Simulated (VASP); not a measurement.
# ZrH (P4_2/mmc) in VASP: notebook

The runs below take ZrH through relaxation of cell and atoms, single point, with PBEsol.

Everything below comes from runs of VASP 6.6.1. Logs are shortened: lines on timing, memory, paths and dates and some standing lists are left out, and cuts for length are marked.

## (1) The cell of the first run

Symmetry: P4_2/mmc, No. 131, tetragonal system. Conventional cell: a = 2.985 Å, b = 2.985 Å, c = 4.758 Å, α = 90.00°, β = 90.00°, γ = 90.00°. Zr (site symmetry mmm) has 4 H at 1.91 Å within 2.5 Å. Within 2.5 Å of H (site symmetry -4m2) lie 4 Zr at 1.91 Å and 2 H at 2.38 Å.

## (2) Relaxation of cell and atoms, PBEsol, target pressure 30 GPa, at which the enthalpy is minimised

File INCAR:

```
PREC = Accurate ; ENCUT = 600
EDIFF = 1E-7 ; ISMEAR = 0
SIGMA = 0.1 ; LREAL = False
LASPH = True ; NELM = 60
ALGO = Normal ; ISIF = 3
LWAVE = False ; LCHARG = False
GGA = PS ; IBRION = 2
NSW = 70 ; EDIFFG = -0.008
PSTRESS = 300.0
```

File KPOINTS:

```
regular mesh
0
Gamma
  14 14 10
```

File POSCAR:

```
ZrH
1.0
    2.9851625034      0.0000000000      0.0000000000
    0.0000000000      2.9851625034      0.0000000000
    0.0000000000      0.0000000000      4.7578080937
Zr H
2 2
Direct
    0.0000000000      0.5000000000      0.0000000000
    0.5000000000      0.0000000000      0.5000000000
    0.0000000000      0.0000000000      0.7500000000
    0.0000000000      0.0000000000      0.2500000000
```

Potentials or basis: VASP PAW PBE potentials, release 64 (Zr_sv, H).

Command:

```sh
> cat potpaw_PBE.64/Zr_sv/POTCAR potpaw_PBE.64/H/POTCAR > POTCAR
> mpirun -np 1 vasp_std > vasp.out
```

OUTCAR:

```text
PREC = Accurate
   ENCUT = 600
   EDIFF = 1E-7
   ISMEAR = 0
   LREAL = False
   LASPH = True
   NELM = 60
   ISIF = 3
   GGA = PS
   IBRION = 2
   NSW = 70
   EDIFFG = -0.008
   PSTRESS = 300.0

 ion  position               nearest neighbor table
   1  0.000  0.500  0.000-   3 1.91   4 1.91   3 1.91   4 1.91   2 3.18   2 3.18   2 3.18   2 3.18
                             2 3.18   2 3.18   2 3.18   2 3.18
   2  0.500  0.000  0.500-   3 1.91   4 1.91   3 1.91   4 1.91   1 3.18   1 3.18   1 3.18   1 3.18
                             1 3.18   1 3.18   1 3.18   1 3.18
   3  0.000  0.000  0.750-   1 1.91   2 1.91   1 1.91   2 1.91
   4  0.000  0.000  0.250-   1 1.91   2 1.91   1 1.91   2 1.91

  LATTYP: Found a simple tetragonal cell.
 ALAT       =     2.9851625034
 C/A-ratio  =     1.5938187915

  Lattice vectors:

 A1 = (   2.9851625034,   0.0000000000,   0.0000000000)
 A2 = (   0.0000000000,   2.9851625034,   0.0000000000)
 A3 = (   0.0000000000,   0.0000000000,   4.7578080937)

Analysis of symmetry for initial positions (statically):
=====================================================================
 Subroutine PRICEL returns:
 Original cell was already a primitive cell.

 Routine SETGRP: Setting up the symmetry group for a
 simple tetragonal supercell.

 Subroutine GETGRP returns: Found 16 space group operations
 (whereof  8 operations were pure point group operations)
 out of a pool of 16 trial point group operations.

The static configuration has the point symmetry D_2h.
 The point group associated with its full space group is D_4h.

Analysis of symmetry for dynamics (positions and initial velocities):
=====================================================================
 Subroutine PRICEL returns:
 Original cell was already a primitive cell.

 Routine SETGRP: Setting up the symmetry group for a
 simple tetragonal supercell.

 Subroutine GETGRP returns: Found 16 space group operations
 (whereof  8 operations were pure point group operations)
 out of a pool of 16 trial point group operations.

The dynamic configuration has the point symmetry D_2h.
 The point group associated with its full space group is D_4h.

 Subroutine INISYM returns: Found 16 space group operations
 (whereof  8 operations are pure point group operations),
 and found     1 'primitive' translations

----------------------------------------------------------------------------------------

                                     Primitive cell

  volume of cell :      42.3978

  direct lattice vectors                    reciprocal lattice vectors
     2.985162503  0.000000000  0.000000000     0.334990138  0.000000000  0.000000000
     0.000000000  2.985162503  0.000000000     0.000000000  0.334990138  0.000000000
     0.000000000  0.000000000  4.757808094     0.000000000  0.000000000  0.210180819

  length of vectors
     2.985162503  2.985162503  4.757808094     0.334990138  0.334990138  0.210180819

  position of ions in fractional coordinates (direct lattice)
     0.000000000  0.500000000  0.000000000
     0.500000000  0.000000000  0.500000000
     0.000000000  0.000000000  0.750000000
     0.000000000  0.000000000  0.250000000

  ion indices of the primitive-cell ions
   primitive index   ion index
                 1           1
                 2           2
                 3           3
                 4           4

----------------------------------------------------------------------------------------

 KPOINTS: regular mesh

Automatic generation of k-mesh.
 Grid dimensions read from file:
 generate k-points for:   14   14   10

 Generating k-lattice:

  Cartesian coordinates                     Fractional coordinates (reciprocal lattice)
     0.023927867  0.000000000  0.000000000     0.071428571  0.000000000  0.000000000
     0.000000000  0.023927867  0.000000000     0.000000000  0.071428571  0.000000000
     0.000000000  0.000000000  0.021018082     0.000000000  0.000000000  0.100000000

  Length of vectors
     0.023927867  0.023927867  0.021018082

[... 43 lines left out ...]
   IALGO  =     38    algorithm
   IMIX   =      4    mixing-type and parameters
     AMIX     =   0.40;   BMIX     =  1.00
     AMIX_MAG =   1.60;   BMIX_MAG =  1.00
  volume/ion in A,a.u.               =      10.60        71.53
  Fermi-wavevector in a.u.,A,eV,Ry     =   1.390865  2.628354 26.320546  1.934506
  Thomas-Fermi vector in A             =   2.514759
   LORBIT       =      0    0 simple, 1 ext, 2 COOP (PROOUT), +10 PAW based schemes
   GGA     = PS    functional components
   LHFCALC =     F    Hartree Fock is set to
   AEXX    =    0.0000 exact exchange contribution
   IVDW    =     0    specifies the selected vdW correction
   LEPSILON=     F    determine dielectric tensor
   LRPA    =     F    only Hartree local field effects (RPA)
 conjugate gradient relaxation of ions
 non-spin polarized calculation
 Gauss-broadening in eV      SIGMA  =   0.10
  energy-cutoff  :      600.00
  volume of cell :       42.40
 maximum number of plane-waves:      1448
 NGX is ok and might be reduce to    24

--------------------------------------- Ionic step        1  -------------------------------------------

 number of electron      26.0000001 magnetization

 Free energy of the ion-electron system (eV)
  ---------------------------------------------------
  ext. energy  EPLUGINS =         0.00000000
  ---------------------------------------------------
  free energy    TOTEN  =       -25.95588305 eV

  energy without entropy =      -25.94470123  energy(sigma->0) =      -25.95029214

------------------------ aborting loop because EDIFF is reached ----------------------------------------

  FORCE on cell =-STRESS in cart. coord.  units (eV):
  Direction    XX          YY          ZZ          XY          YZ          ZX
  --------------------------------------------------------------------------------------
  -------------------------------------------------------------------------------------
  Total        7.9436305      7.9436305      8.5750975      0.0000000      0.0000000      0.0000000
  in kB      300.1834469    300.1834469    324.0460791      0.0000000      0.0000000      0.0000000
  external PRESSURE =       8.1376576 kB  Pullay stress =     300.0000000 kB
[... 145 lines left out ...]
  enthalpy is  TOTEN    =       -18.0216098219 eV   P V=        7.9774297579

--------------------------------------- Ionic step        5  -------------------------------------------

 number of electron      26.0000001 magnetization

 Free energy of the ion-electron system (eV)
  ---------------------------------------------------
  ext. energy  EPLUGINS =         0.00000000
  ---------------------------------------------------
  free energy    TOTEN  =       -25.97065444 eV

  energy without entropy =      -25.95854360  energy(sigma->0) =      -25.96459902

 E-fermi :  10.2498     XC(G=0): -12.1082

 val. band max:       10.2458744874   @ k =   0.5000   0.0000   0.5000
 cond. band min:      10.2499516499   @ k =   0.2857   0.1429   0.5000
 fundamental gap:      0.0040771625
 Fermi energy:        10.2497945946

 k-point     1 :       0.0000    0.0000    0.0000
  band No.  band energies     occupation
      1     -37.9900      2.00000
      2     -37.7694      2.00000
      3     -16.8054      2.00000
      4     -15.6502      2.00000
      5     -15.6502      2.00000
      6     -15.4781      2.00000
[... 9 lines left out ...]
     16      12.3942      0.00000
     17      15.1901      0.00000
[... 443 lines left out ...]
      1     -37.7667      2.00000
      2     -37.6893      2.00000
      3     -16.6035      2.00000
      4     -16.2759      2.00000
      5     -16.1902      2.00000
      6     -15.9020      2.00000
[... 9 lines left out ...]
     16      12.8380      0.00000
     17      13.5552      0.00000

 [... further k-points ...]

------------------------ aborting loop because EDIFF is reached ----------------------------------------

  FORCE on cell =-STRESS in cart. coord.  units (eV):
  Direction    XX          YY          ZZ          XY          YZ          ZX
  --------------------------------------------------------------------------------------
  -------------------------------------------------------------------------------------
  Total        7.9294765      7.9294765      7.9363751      0.0000000      0.0000000      0.0000000
  in kB      299.3097119    299.3097119    299.5701124      0.0000000      0.0000000      0.0000000
  external PRESSURE =      -0.6034879 kB  Pullay stress =     300.0000000 kB
[... 19 lines left out ...]
  FREE ENERGIE OF THE ION-ELECTRON SYSTEM (eV)
  ---------------------------------------------------
  free  energy   TOTEN  =       -25.9706544443 eV

  energy  without entropy=      -25.9585436036  energy(sigma->0) =      -25.96459902

  enthalpy is  TOTEN    =       -18.0228904814 eV   P V=        7.9477639630

 reached required accuracy - stopping structural energy minimisation
```

Wall time 4.5 min (1 thread of AMD EPYC 9R45 (Zen 5), shared host); peak memory 0.27 GiB.

What came out:

```
Free energy                                                : -25.9707 eV
Relaxed volume                                             : 10.61 Å³/atom
Relaxed cell                                               : a = 2.960 Å, b = 2.960 Å, c = 4.843 Å, α = 90.00°, β = 90.00°, γ = 90.00°
Space group after relaxing (to 0.1 Å)                      : P4_2/mmc (No. 131)
Energy change on relaxing (the run minimises the enthalpy) : -3.7 meV/atom
Ionic steps                                                : 5
Pressure after relaxing                                    : 29.9 GPa
Band gap on the k mesh                                     : zero (bands 13 and 14 overlap by 1.07 eV)
```

The path:
| step | energy change (eV) | largest force (eV/Å) | pressure (GPa) | volume (Å³) |
| --- | --- | --- | --- | --- |
| 1 | 0.0000 | 0.0000 | 30.81 | 42.40 |
| 2 | -0.0642 | 0.0000 | 28.92 | 42.73 |
| 3 | -0.0609 | 0.0000 | 29.02 | 42.71 |
| 4 | -0.0432 | 0.0000 | 29.39 | 42.60 |
| 5 | -0.0148 | 0.0000 | 29.94 | 42.45 |

Final structure:
```cif
data_structure
_symmetry_space_group_name_H-M 'P 1'
_symmetry_Int_Tables_number 1
_cell_length_a 2.9603
_cell_length_b 2.9603
_cell_length_c 4.8435
_cell_angle_alpha 90.000
_cell_angle_beta 90.000
_cell_angle_gamma 90.000
_cell_volume 42.45
loop_
_atom_site_label
_atom_site_type_symbol
_atom_site_fract_x
_atom_site_fract_y
_atom_site_fract_z
_atom_site_occupancy
Zr1 Zr 0.00000 0.50000 0.00000 1
Zr2 Zr 0.50000 0.00000 0.50000 1
H1 H 0.00000 0.00000 0.75000 1
H2 H 0.00000 0.00000 0.25000 1
```

Caveat: the cell is relaxed towards a set pressure, so the run minimises the enthalpy, not the energy; the PAW data sets were made with another functional, which shifts forces and pressure a little.

## (3) Relaxation of cell and atoms, PBEsol, target pressure -3 GPa, at which the enthalpy is minimised

This run uses another cell than the first one, of 13.06 Å³/atom.

File INCAR:

```
PREC = Accurate
ENCUT = 600
EDIFF = 1E-6
ISMEAR = 0
SIGMA = 0.1
LREAL = False
LASPH = True
NELM = 100
ALGO = Normal
ISIF = 3
LWAVE = False
LCHARG = False
GGA = PS
IBRION = 2
NSW = 70
EDIFFG = -0.008
PSTRESS = -30.0
```

File KPOINTS:

```
regular mesh
0
Gamma
  14 14 8
```

File POSCAR:

```
ZrH
1.0
    3.2206335506      0.0000000000      0.0000000000
    0.0000000000      3.2206335506      0.0000000000
    0.0000000000      0.0000000000      5.0379946904
Zr H
2 2
Direct
    0.0000000000      0.5000000000      0.0000000000
    0.5000000000      0.0000000000      0.5000000000
    0.0000000000      0.0000000000      0.7500000000
    0.0000000000      0.0000000000      0.2500000000
```

Potentials or basis: VASP PAW PBE potentials, release 64 (Zr_sv, H).

Command:

```sh
> cat potpaw_PBE.64/Zr_sv/POTCAR potpaw_PBE.64/H/POTCAR > POTCAR
> mpirun -np 1 vasp_std > vasp.out
```

It took 2.9 min on 1 thread of AMD EPYC 9R45 (Zen 5), shared host; peak memory 0.29 GiB.

It converged, with:

```yaml
Free_energy: -26.6563 eV
Relaxed_volume: 13.04 Å³/atom
Relaxed_cell: a = 3.221 Å, b = 3.221 Å, c = 5.027 Å, α = 90.00°, β = 90.00°, γ = 90.00°
Space_group_after_relaxing_to_0.1_Å: P4_2/mmc (No. 131)
Energy_change_on_relaxing_the_run_minimises_the_enthalpy: -0.5 meV/atom
Ionic_steps: 4
Pressure_after_relaxing: -3.0 GPa
Band_gap_on_the_k_mesh: zero (bands 13 and 14 overlap by 0.89 eV)
```

Stress tensor (GPa, compression positive):
```
-2.91  0.00  0.00
 0.00 -2.91  0.00
 0.00  0.00 -3.05
```

Step by step:
| step | energy change (eV) | largest force (eV/Å) | pressure (GPa) | volume (Å³) |
| --- | --- | --- | --- | --- |
| 1 | 0.0000 | 0.0000 | -3.21 | 52.26 |
| 2 | -0.0026 | 0.0000 | -2.92 | 52.13 |
| 3 | -0.0024 | 0.0000 | -2.93 | 52.13 |
| 4 | -0.0022 | 0.0000 | -2.96 | 52.15 |

Final structure:
```
CELL_PARAMETERS angstrom
3.22078 0.00000 0.00000
0.00000 3.22078 0.00000
0.00000 0.00000 5.02714
ATOMIC_POSITIONS crystal
Zr 0.00000 0.50000 0.00000
Zr 0.50000 0.00000 0.50000
H 0.00000 0.00000 0.75000
H 0.00000 0.00000 0.25000
```

Levels at points of the mesh, in eV from the Fermi level:
| k point | band 9 | band 10 | band 11 | band 12 | band 13 | band 14 | band 15 | band 16 | band 17 |
| --- | --- | --- | --- | --- | --- | --- | --- | --- | --- |
| (0.00, 0.00, 0.00) | -8.42 | -3.51 | -2.99 | -2.80 | -0.04 | 0.79 | 0.79 | 2.12 | 3.51 |
| (0.50, 0.00, 0.00) | -6.29 | -5.40 | -1.90 | -0.79 | -0.54 | -0.23 | 1.75 | 1.99 | 2.36 |
| (0.50, 0.50, 0.00) | -6.63 | -3.77 | -2.88 | -2.88 | -1.83 | 2.96 | 3.86 | 4.30 | 4.30 |
| (0.00, 0.00, 0.50) | -6.66 | -6.66 | -1.72 | -1.72 | -0.06 | -0.06 | 1.88 | 1.88 | 2.46 |
| (0.50, 0.00, 0.50) | -7.26 | -3.95 | -2.75 | -0.22 | 0.20 | 0.56 | 0.73 | 1.22 | 4.00 |
| (0.50, 0.50, 0.50) | -5.37 | -5.37 | -1.98 | -1.98 | -0.28 | -0.28 | 1.57 | 1.57 | 5.27 |

Caveat: the cell is relaxed towards a set pressure, so the run minimises the enthalpy, not the energy; the PAW data sets were made with another functional, which shifts forces and pressure a little.

## (4) Single point, PBEsol (strain along c alone, the other axes held: +2.0 %)

File INCAR:

```
PREC = Accurate ; ENCUT = 520
EDIFF = 1E-7 ; ISMEAR = 0
SIGMA = 0.1 ; LREAL = F
LASPH = T ; NELM = 80
ALGO = Normal ; ISIF = 2
LWAVE = F ; LCHARG = F
GGA = PS ; NBANDS = 21
```

File KPOINTS:

```
Automatic mesh
0
Gamma
  16 16 10
```

File POSCAR:

```
ZrH
1.0
    3.1902763252      0.0000000000      0.0000000000
    0.0000000000      3.1902763252      0.0000000000
    0.0000000000      0.0000000000      5.0903174288
Zr H
2 2
Direct
    0.0000000000      0.5000000000      0.0000000000
    0.5000000000      0.0000000000      0.5000000000
    0.0000000000      0.0000000000      0.7500000000
    0.0000000000      0.0000000000      0.2500000000
```

Command:

```sh
> cat potpaw_PBE.64/Zr_sv/POTCAR potpaw_PBE.64/H/POTCAR > POTCAR
> mpirun -np 1 vasp_std > vasp.out
```

Run time: 3.9 min. Hardware: 1 thread of Intel Xeon Platinum 8259CL at 2.50GHz (Skylake/Cascade Lake), shared host; peak memory 0.36 GiB.

It converged, with:

- Free energy: -26.6536 eV
- Pressure: -2.4 GPa
- Band gap on the k mesh: zero (bands 13 and 14 overlap by 0.92 eV)

Stress tensor (GPa, compression positive):
```
-1.77  0.00  0.00
 0.00 -1.77  0.00
 0.00  0.00 -3.76
```

Levels at points of the mesh, in eV from the Fermi level:
| k point | band 9 | band 10 | band 11 | band 12 | band 13 | band 14 | band 15 | band 16 | band 17 | band 18 |
| --- | --- | --- | --- | --- | --- | --- | --- | --- | --- | --- |
| (0.00, 0.00, 0.00) | -8.39 | -3.57 | -2.99 | -2.75 | -0.12 | 0.91 | 0.91 | 1.96 | 3.71 | 4.71 |
| (0.50, 0.00, 0.00) | -6.22 | -5.44 | -1.84 | -0.84 | -0.51 | -0.22 | 1.85 | 2.08 | 2.48 | 3.18 |
| (0.50, 0.50, 0.00) | -6.64 | -3.65 | -2.87 | -2.87 | -1.81 | 3.13 | 3.76 | 4.28 | 4.28 | 4.42 |
| (0.00, 0.00, 0.50) | -6.66 | -6.66 | -1.72 | -1.72 | -0.16 | -0.16 | 2.00 | 2.00 | 2.57 | 2.57 |
| (0.50, 0.00, 0.50) | -7.24 | -3.90 | -2.74 | -0.28 | 0.14 | 0.61 | 0.88 | 1.36 | 4.02 | 4.35 |
| (0.50, 0.50, 0.50) | -5.35 | -5.35 | -2.02 | -2.02 | -0.24 | -0.24 | 1.57 | 1.57 | 5.48 | 5.48 |

Caveat: the cell differs from its parent crystal (strain along c alone, the other axes held: +2.0 %); the PAW data sets were made with another functional, which shifts forces and pressure a little.

## (5) Single point, PBEsol (strain along c alone, the other axes held: +3.0 %)

File INCAR:

```
SYSTEM = ZrH
ALGO = Normal ; EDIFF = 1E-6
ENCUT = 520 ; GGA = PS
ISIF = 2 ; ISMEAR = 0
LASPH = .TRUE. ; LCHARG = .TRUE.
LELF = .TRUE. ; LREAL = .FALSE.
LVHAR = .TRUE. ; LWAVE = .FALSE.
NBANDS = 21 ; NELM = 80
PREC = Accurate ; SIGMA = 0.1
```

File KPOINTS:

```
k-points
0
G
  16 16 10
  0 0 0
```

POSCAR, as its differences from that of step 4:

```diff
@@ -4,3 +4,3 @@
     0.0000000000      3.1902763252      0.0000000000
-    0.0000000000      0.0000000000      5.0903174288
+    0.0000000000      0.0000000000      5.1402225016
 Zr H
```

Command:

```sh
> cat potpaw_PBE.64/Zr_sv/POTCAR potpaw_PBE.64/H/POTCAR > POTCAR
> mpirun -np 1 vasp_std > vasp.out
```

Wall time 3.2 min (1 thread of Intel Xeon Platinum 8259CL at 2.50GHz (Skylake/Cascade Lake), shared host); peak memory 0.35 GiB.

Results (log left out):

```
Free energy            : -26.6392 eV
Pressure               : -3.6 GPa
Band gap on the k mesh : zero (bands 13 and 14 overlap by 0.86 eV)
```

Stress tensor (GPa, compression positive):
```
-2.62  0.00  0.00
 0.00 -2.62  0.00
 0.00  0.00 -5.60
```

Levels at points of the mesh, in eV from the Fermi level:
```tsv
k point	band 10	band 11	band 12	band 13	band 14	band 15	band 16	band 17
(0.00, 0.00, 0.00)	-3.61	-2.95	-2.68	-0.14	0.96	0.96	1.86	3.74
(0.50, 0.00, 0.00)	-5.42	-1.82	-0.85	-0.49	-0.20	1.87	2.10	2.51
(0.50, 0.50, 0.00)	-3.62	-2.82	-2.82	-1.76	3.14	3.66	4.20	4.20
(0.00, 0.00, 0.50)	-6.62	-1.69	-1.69	-0.19	-0.19	2.03	2.03	2.59
(0.50, 0.00, 0.50)	-3.90	-2.71	-0.30	0.12	0.60	0.95	1.42	3.97
(0.50, 0.50, 0.50)	-5.30	-2.00	-2.00	-0.22	-0.22	1.55	1.55	5.49
```

Caveat: the cell differs from its parent crystal (strain along c alone, the other axes held: +3.0 %); the cell stands under tension; the PAW data sets were made with another functional, which shifts forces and pressure a little.

## (6) The runs side by side

```csv
task,cell,k mesh,cutoff (eV),gap on the mesh (eV),pressure (GPa)
relaxation of cell and atoms,"relaxed to 30 GPa from a = 2.985, b = 2.985, c = 4.758 Å, 4 atoms",14 × 14 × 10,600,none,29.9
relaxation of cell and atoms,"relaxed to -3 GPa from a = 3.221, b = 3.221, c = 5.038 Å, 4 atoms",14 × 14 × 8,600,none,-3.0
single point,"a = 3.190, b = 3.190, c = 5.090 Å, 4 atoms",16 × 16 × 10,520,none,-2.4
single point,"a = 3.190, b = 3.190, c = 5.140 Å, 4 atoms",16 × 16 × 10,520,none,-3.6
```

Alike in all rows: level PBEsol; potentials or basis VASP PAW PBE potentials, release 64 (Zr_sv, H); no spin polarisation; smearing gaussian 0.1 eV.

Caveats: the PAW data sets were made with another functional, which shifts forces and pressure a little; the cell is relaxed towards a set pressure, so the run minimises the enthalpy, not the energy (at least some runs); the cell stands under tension (at least some runs).

Absolute energies hang on the potentials; compare differences alone.
